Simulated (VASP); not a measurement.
# Ti4H3 (P6/mmm) in VASP: single point with PBE

Aim: the single point of Ti4H3 with PBE.

Program: VASP 6.6.1. These are calculated values, not measurements. Logs are shortened: lines on timing, memory, paths and dates and some standing lists are left out, and cuts for length are marked.

### Step 1. The cell of the first run

Symmetry: P6/mmm, No. 191, hexagonal system. The conventional cell has a = 4.712 Å, b = 4.712 Å, c = 4.266 Å, α = 90.00°, β = 90.00°, γ = 120.00°. Within 1.8 Å of Ti (site symmetry -6m2) lie 3 H at 1.36 Å. Ti (site symmetry 6/mmm) has 8 Ti at 2.13 to 2.72 Å and 6 H at 2.36 Å within 2.8 Å. Within 2.8 Å of Ti (site symmetry 6/mmm) lie 2 Ti at 2.13 Å. Within 1.8 Å of H (site symmetry mmm) lie 2 Ti at 1.36 Å.

The cell was built from a structure type or drawn by symmetry, and may not be a known phase.

### Step 2. Single point, PBE

INCAR reads:

```
SYSTEM = Ti4H3
PREC = Accurate
ENCUT = 520
EDIFF = 1E-7
ISMEAR = 0
SIGMA = 0.1
LREAL = .False.
LASPH = .True.
NELM = 100
ALGO = Normal
ISIF = 2
LWAVE = .False.
LCHARG = .False.
GGA = PE
NBANDS = 34
```

KPOINTS reads:

```
regular mesh
0
Gamma
  6 6 4
  0 0 0
```

POSCAR reads:

```
Ti4H3
1.0
    4.7118844800      0.0000000000      0.0000000000
   -2.3559422400      4.0806116600      0.0000000000
    0.0000000000      0.0000000000      4.2658378900
Ti H
4 3
Direct
    0.3333333300      0.6666666700      0.0000000000
    0.6666666700      0.3333333300      0.0000000000
    0.0000000000      0.0000000000      0.0000000000
    0.0000000000      0.0000000000      0.5000000000
    0.5000000000      0.0000000000      0.0000000000
    0.0000000000      0.5000000000      0.0000000000
    0.5000000000      0.5000000000      0.0000000000
```

Potentials or basis: VASP PAW PBE potentials, release 64 (Ti_sv, H).

On the command line:

```sh
$ cat potpaw_PBE.64/Ti_sv/POTCAR potpaw_PBE.64/H/POTCAR > POTCAR
$ mpirun -np 1 vasp_std > vasp.out
```

OUTCAR:

```text
SYSTEM = Ti4H3
   PREC = Accurate
   ENCUT = 520
   EDIFF = 1E-7
   ISMEAR = 0
   LREAL = .False.
   LASPH = .True.
   NELM = 100
   ISIF = 2
   GGA = PE

 ion  position               nearest neighbor table
   1  0.333  0.667  0.000-   6 1.36   5 1.36   7 1.36   3 2.72   2 2.72   2 2.72   3 2.72   3 2.72
                             2 2.72
   2  0.667  0.333  0.000-   6 1.36   5 1.36   7 1.36   3 2.72   1 2.72   1 2.72   3 2.72   3 2.72
                             1 2.72
   3  0.000  0.000  0.000-   4 2.13   4 2.13   1 2.72   2 2.72   2 2.72   1 2.72   2 2.72   1 2.72

   4  0.000  0.000  0.500-   3 2.13   3 2.13
   5  0.500  0.000  0.000-   1 1.36   2 1.36
   6  0.000  0.500  0.000-   1 1.36   2 1.36
   7  0.500  0.500  0.000-   1 1.36   2 1.36

  LATTYP: Found a hexagonal cell.
 ALAT       =     4.7118844800
 C/A-ratio  =     0.9053358392

  Lattice vectors:

 A1 = (   4.7118844800,   0.0000000000,   0.0000000000)
 A2 = (  -2.3559422400,   4.0806116600,   0.0000000000)
 A3 = (   0.0000000000,   0.0000000000,   4.2658378900)

Analysis of symmetry for initial positions (statically):
=====================================================================
 Subroutine PRICEL returns:
 Original cell was already a primitive cell.

 Routine SETGRP: Setting up the symmetry group for a
 hexagonal supercell.

 Subroutine GETGRP returns: Found 24 space group operations
 (whereof 24 operations were pure point group operations)
 out of a pool of 24 trial point group operations.

The static configuration has the point symmetry D_6h.

Analysis of symmetry for dynamics (positions and initial velocities):
=====================================================================
 Subroutine PRICEL returns:
 Original cell was already a primitive cell.

 Routine SETGRP: Setting up the symmetry group for a
 hexagonal supercell.

 Subroutine GETGRP returns: Found 24 space group operations
 (whereof 24 operations were pure point group operations)
 out of a pool of 24 trial point group operations.

The dynamic configuration has the point symmetry D_6h.

 Subroutine INISYM returns: Found 24 space group operations
 (whereof 24 operations are pure point group operations),
 and found     1 'primitive' translations

----------------------------------------------------------------------------------------

                                     Primitive cell

  volume of cell :      82.0208

  direct lattice vectors                    reciprocal lattice vectors
     4.711884480  0.000000000  0.000000000     0.212229312  0.122530650  0.000000000
    -2.355942240  4.080611660  0.000000000     0.000000000  0.245061300  0.000000000
     0.000000000  0.000000000  4.265837890     0.000000000  0.000000000  0.234420535

  length of vectors
     4.711884480  4.711884481  4.265837890     0.245061300  0.245061300  0.234420535

  position of ions in fractional coordinates (direct lattice)
     0.333333330  0.666666670  0.000000000
     0.666666670  0.333333330  0.000000000
     0.000000000  0.000000000  0.000000000
     0.000000000  0.000000000  0.500000000
     0.500000000  0.000000000  0.000000000
     0.000000000  0.500000000  0.000000000
     0.500000000  0.500000000  0.000000000

  ion indices of the primitive-cell ions
   primitive index   ion index
                 1           1
                 2           2
                 3           3
                 4           4
                 5           5
                 6           6
                 7           7

----------------------------------------------------------------------------------------

 KPOINTS: regular mesh

Automatic generation of k-mesh.
 Grid dimensions read from file:
 generate k-points for:    6    6    4

 Generating k-lattice:

  Cartesian coordinates                     Fractional coordinates (reciprocal lattice)
     0.035371552  0.020421775  0.000000000     0.166666667  0.000000000  0.000000000
     0.000000000  0.040843550  0.000000000     0.000000000  0.166666667  0.000000000
     0.000000000  0.000000000  0.058605134     0.000000000  0.000000000  0.250000000

  Length of vectors
     0.040843550  0.040843550  0.058605134

  Shift w.r.t. Gamma in fractional coordinates (k-lattice)
     0.000000000  0.000000000  0.000000000

 Subroutine IBZKPT returns following result:
 ===========================================

 Found     21 irreducible k-points:

 Following reciprocal coordinates:
            Coordinates               Weight
  0.000000  0.000000  0.000000      1.000000
  0.166667  0.000000  0.000000      6.000000
  0.333333  0.000000  0.000000      6.000000
  0.500000  0.000000  0.000000      3.000000
  0.166667  0.166667  0.000000      6.000000
  0.333333  0.166667  0.000000     12.000000
[... 13 lines left out ...]
  0.333333  0.166667  0.500000     12.000000
  0.333333  0.333333  0.500000      2.000000
   k-points           NKPTS =     21   k-points in BZ     NKDIM =     21   number of bands    NBANDS=     34
   number of dos      NEDOS =    301   number of ions     NIONS =      7
   total plane-waves  NPLWV =  41472
   dimension x,y,z NGX =    36 NGY =   36 NGZ =   32
   dimension x,y,z NGXF=    72 NGYF=   72 NGZF=   64
   ions per type =               4   3
   NGX,Y,Z   is equivalent  to a cutoff of  12.70, 12.70, 12.47 a.u.
   NGXF,Y,Z  is equivalent  to a cutoff of  25.40, 25.40, 24.94 a.u.
 SYSTEM =  Ti4H3
   PREC   = accura    normal or accurate (medium, high low for compatibility)
   ISTART =      0    job   : 0-new  1-cont  2-samecut
   ICHARG =      2    charge: 1-file 2-atom 10-const
   ISPIN  =      1    spin polarized calculation?
   LNONCOLLINEAR =      F non collinear calculations
   LSORBIT =      F    spin-orbit coupling
   LASPH  =      T    aspherical Exc in radial PAW
   ENCUT  =  520.0 eV  38.22 Ry    6.18 a.u.   8.76  8.76  7.93*2*pi/ulx,y,z
   NELM   =    100;   NELMIN=  2; NELMDL= -5     # of ELM steps
   EDIFF  = 0.1E-06   stopping-criterion for ELM
   LREAL  =      F    real-space projection
   EDIFFG = 0.1E-05   stopping-criterion for IOM
   NSW    =      0    number of steps for IOM
   IBRION =     -1    ionic relax: 0-MD 1-quasi-New 2-CG
   NFREE  =      0    steps in history (QN), initial steepest desc. (CG)
   ISIF   =      2    stress and relaxation
   ISYM   =      2    0-nonsym 1-usesym 2-fastsym
   POTIM  = 0.5000    time-step for ionic-motion
   TEBEG  =    0.0;   TEEND  =   0.0 temperature during run
   PSTRESS=    0.0 pullay stress
   NELECT =      51.0000    total number of electrons
   NUPDOWN=      -1.0000    fix difference up-down
   EMIN   =  10.00;   EMAX   =-10.00  energy-range for DOS
   EFERMI =   0.00;   METHOD = LEGACY
   ISMEAR =     0;   SIGMA  =   0.10  broadening in eV -4-tet -1-fermi 0-gaus
   EFERMI_NEDOS =   21; number of points for ismear=-14 and -15
   IALGO  =     38    algorithm
   IMIX   =      4    mixing-type and parameters
     AMIX     =   0.40;   BMIX     =  1.00
     AMIX_MAG =   1.60;   BMIX_MAG =  1.00
  volume/ion in A,a.u.               =      11.72        79.07
  Fermi-wavevector in a.u.,A,eV,Ry     =   1.397302  2.640517 26.564717  1.952452
  Thomas-Fermi vector in A             =   2.520571
   LORBIT       =      0    0 simple, 1 ext, 2 COOP (PROOUT), +10 PAW based schemes
   GGA     = PE    functional components
   LHFCALC =     F    Hartree Fock is set to
   AEXX    =    0.0000 exact exchange contribution
   IVDW    =     0    specifies the selected vdW correction
   LEPSILON=     F    determine dielectric tensor
   LRPA    =     F    only Hartree local field effects (RPA)
 non-spin polarized calculation
 Gauss-broadening in eV      SIGMA  =   0.10
  energy-cutoff  :      520.00
  volume of cell :       82.02
 maximum number of plane-waves:      2222
 NGX is ok and might be reduce to    36
   NGX = 17   NGY = 17   NGZ = 15

 number of electron      51.0000012 magnetization

 Free energy of the ion-electron system (eV)
  ---------------------------------------------------
  ext. energy  EPLUGINS =         0.00000000
  ---------------------------------------------------
  free energy    TOTEN  =       -30.61579610 eV

  energy without entropy =      -30.57213952  energy(sigma->0) =      -30.59396781

 E-fermi :   6.4370     XC(G=0): -10.7158

 val. band max:        6.4276465083   @ k =   0.1667   0.0000   0.2500
 cond. band min:       6.4447598345   @ k =   0.3333   0.0000   0.0000
 fundamental gap:      0.0171133262
 Fermi energy:         6.4369638234

 k-point     1 :       0.0000    0.0000    0.0000
  band No.  band energies     occupation
      1     -50.1602      2.00000
      2     -49.7801      2.00000
      3     -49.5648      2.00000
      4     -49.0987      2.00000
      5     -27.7809      2.00000
      6     -26.6875      2.00000
[... 26 lines left out ...]
     33       9.2878      0.00000
     34       9.4449      0.00000

 k-point     2 :       0.1667    0.0000    0.0000
  band No.  band energies     occupation
      1     -50.1583      2.00000
      2     -49.7678      2.00000
      3     -49.5777      2.00000
      4     -49.1008      2.00000
      5     -27.7801      2.00000
      6     -26.7560      2.00000
[... 26 lines left out ...]
     33       9.1051      0.00000
     34       9.4105      0.00000

 k-point     3 :       0.3333    0.0000    0.0000
  band No.  band energies     occupation
      1     -50.1546      2.00000
      2     -49.7355      2.00000
      3     -49.6109      2.00000
      4     -49.1053      2.00000
      5     -27.7784      2.00000
      6     -26.8466      2.00000
[... 26 lines left out ...]
     33       9.1847      0.00000
     34       9.3188      0.00000

 k-point     4 :       0.5000    0.0000    0.0000
  band No.  band energies     occupation
      1     -50.1529      2.00000
      2     -49.7088      2.00000
      3     -49.6378      2.00000
      4     -49.1076      2.00000
      5     -27.7775      2.00000
      6     -26.8823      2.00000
[... 26 lines left out ...]
     33       9.2543      0.00000
     34       9.4875      0.00000

 k-point     5 :       0.1667    0.1667    0.0000
  band No.  band energies     occupation
      1     -50.1555      2.00000
      2     -49.7451      2.00000
      3     -49.6011      2.00000
      4     -49.1042      2.00000
      5     -27.7788      2.00000
      6     -26.7906      2.00000
[... 510 lines left out ...]
 k-point    19 :       0.1667    0.1667    0.5000
  band No.  band energies     occupation
      1     -49.9208      2.00000
      2     -49.7553      2.00000
      3     -49.6009      2.00000
      4     -49.3701      2.00000
      5     -26.7699      2.00000
      6     -26.6509      2.00000
[... 26 lines left out ...]
     33       8.8653      0.00000
     34       8.9168      0.00000

 k-point    20 :       0.3333    0.1667    0.5000
  band No.  band energies     occupation
      1     -49.9208      2.00000
      2     -49.7111      2.00000
      3     -49.6381      2.00000
      4     -49.3785      2.00000
      5     -26.7953      2.00000
      6     -26.5221      2.00000
[... 26 lines left out ...]
     33       9.0865      0.00000
     34       9.1046      0.00000

 k-point    21 :       0.3333    0.3333    0.5000
  band No.  band energies     occupation
      1     -49.9208      2.00000
      2     -49.6729      2.00000
      3     -49.6729      2.00000
      4     -49.3821      2.00000
      5     -26.7465      2.00000
      6     -26.4015      2.00000
[... 26 lines left out ...]
     33       9.2613      0.00000
     34       9.2818      0.00000

------------------------ aborting loop because EDIFF is reached ----------------------------------------

  FORCE on cell =-STRESS in cart. coord.  units (eV):
  Direction    XX          YY          ZZ          XY          YZ          ZX
  --------------------------------------------------------------------------------------
  -------------------------------------------------------------------------------------
  Total       33.4575917     33.4575917      6.9971185      0.0000000      0.0000000     -0.0000000
  in kB      653.5532990    653.5532992    136.6801876      0.0000000      0.0000000     -0.0000000
  external PRESSURE =     481.2622619 kB  Pullay stress =       0.0000000 kB

 VOLUME and BASIS-vectors are now :
 -----------------------------------------------------------------------------
  energy-cutoff  :      520.00
  volume of cell :       82.02
      direct lattice vectors                 reciprocal lattice vectors
     4.711884480  0.000000000  0.000000000     0.212229312  0.122530650  0.000000000
    -2.355942240  4.080611660  0.000000000     0.000000000  0.245061300  0.000000000
     0.000000000  0.000000000  4.265837890     0.000000000  0.000000000  0.234420535

 POSITION                                       TOTAL-FORCE (eV/Angst)
 -----------------------------------------------------------------------------------
     -0.00000      2.72041      0.00000         0.000000      0.000000      0.000000
      2.35594      1.36020      0.00000        -0.000000      0.000000      0.000000
      0.00000      0.00000      0.00000        -0.000000     -0.000000      0.000000
      0.00000      0.00000      2.13292        -0.000000     -0.000000      0.000000
      2.35594      0.00000      0.00000         0.000000     -0.000000      0.000000
     -1.17797      2.04031      0.00000        -0.000000     -0.000000      0.000000
      1.17797      2.04031      0.00000         0.000000     -0.000000      0.000000
 -----------------------------------------------------------------------------------
    total drift:                               -0.000000      0.000000     -0.000000

  FREE ENERGIE OF THE ION-ELECTRON SYSTEM (eV)
  ---------------------------------------------------
  free  energy   TOTEN  =       -30.6157961041 eV

  energy  without entropy=      -30.5721395234  energy(sigma->0) =      -30.59396781
```

Wall time 71 s (1 thread of Intel Xeon Platinum 8488C (Sapphire Rapids), shared host); peak memory 0.2 GiB.

Results:

```yaml
Free_energy: -30.6158 eV
Pressure: 48.1 GPa
Band_gap_on_the_k_mesh: zero (an odd number of electrons rules out a gap without spin polarisation)
```

Stress tensor (GPa, compression positive):
```
65.36  0.00  0.00
 0.00 65.36  0.00
 0.00  0.00 13.67
```

Levels at points of the mesh, in eV from the Fermi level:
```
           k point  band 23  band 24  band 25  band 26  band 27  band 28
(0.00, 0.00, 0.00)    -1.29    -0.48    -0.48     0.24     0.24     0.50
(0.50, 0.00, 0.00)    -1.37    -0.76    -0.52    -0.15     0.23     0.94
(0.00, 0.00, 0.50)    -0.62    -0.62     0.10     0.10     1.03     1.09
(0.50, 0.00, 0.50)    -1.35    -0.14    -0.05     0.49     1.07     1.30
```

Caveat: the k points lie up to 0.37 Å⁻¹ apart, too coarse for converged energies and pressures of a metal.
